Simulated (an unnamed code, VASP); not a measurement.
## CdS in VASP and in the unnamed code

File INCAR:

```
SYSTEM = CdS
PREC = Accurate ; ENCUT = 540
EDIFF = 1E-7 ; ISMEAR = -1
SIGMA = 0.05 ; LREAL = .False.
LASPH = .True. ; NELM = 120
ALGO = Normal ; ISIF = 3
LWAVE = .False. ; LCHARG = .False.
GGA = RP ; IVDW = 12
IBRION = 2 ; NSW = 60
EDIFFG = -0.01 ; GGA_COMPAT = .False.
NELMIN = 4
```

The input KPOINTS:

```
Automatic mesh
0
Gamma
  8 8 8
  0 0 0
```

POSCAR

```
CdS
1.0
    0.0000000000      2.7532440000      2.7532440000
    2.7532440000      0.0000000000      2.7532440000
    2.7532440000      2.7532440000      0.0000000000
Cd S
1 1
Direct
    0.0000000000      0.0000000000      0.0000000000
    0.5000000000      0.5000000000      0.5000000000
```

The input input.yaml:

```yaml
crystal:
  lattice:
    - [0.0, 2.753244, 2.753244]
    - [2.753244, 0.0, 2.753244]
    - [2.753244, 2.753244, 0.0]
  atoms:
    - { symbol: Cd, position: [0.0, 0.0, 0.0] }
    - { symbol: S, position: [0.5, 0.5, 0.5] }
hamiltonian:
  xc: rpbe
  pseudopotentials: { kind: paw }
  dispersion: d3bj
kpoints:
  mp_grid: { grid: [8, 8, 8] }
scf:
  occupations: { method: fermi_dirac, width: 0.05 }
output:
  forces: true
  stress: true
  eigenvalues: true
  write_density: true
  write_potential: true
  elf: true
  volumetric_format: npy
relax:
  f_tol: 0.01
  max_steps: 40
  cell: { stress_tol: 0.05 }
```

Alike in both runs: task relaxation of cell and atoms; functional RPBE; dispersion D3(BJ); k mesh 8 × 8 × 8; occupations fermi-dirac, width 0.05 eV; no spin polarisation.

|  | VASP | unnamed code |
| --- | --- | --- |
| version | VASP 6.6.1 | unnamed code |
| potentials or method | VASP PAW PBE potentials, release 64 (Cd_sv_GW, S) | unnamed-code PAW |
| plane-wave cutoff (eV) | 540 | 420 |
| valence electrons in the cell | 26 | 26 |

|  | VASP | unnamed code | unnamed code less VASP |
| --- | --- | --- | --- |
| gap on the k mesh at the Fermi level, each at its own relaxed structure (eV) | 0.31 | 0.31 | +0.005 |
| relaxed volume (Å³/atom) | 17.40 | 17.48 | +0.076 |
| relaxed cell length with the largest relative difference (Å) | 3.665 | 3.670 | +0.0053 |

VASP's potentials were made for PBE, not for RPBE.

Noted on VASP's run: the volume moved by over 15 %. Noted on the unnamed code's run: the volume moved by over 15 %; the plane-wave basis is chosen anew once the cell has moved, so the energies of steps on either side of that aren't comparable.

Cost of the runs:

- unnamed code: 4.7 s of wall time on 2 threads of an Arm Neoverse V1, started by `dft run input.yaml --threads 2 --pin off --max-ram 5632MiB --backend cpu --events-out ev --progress --plain --runs-dir out`.

Each run was timed once on a shared host, so it is rough. The unnamed code's time covers its whole relaxation, of 6 steps. The unnamed code was a development build. These times show the scale of the cost.
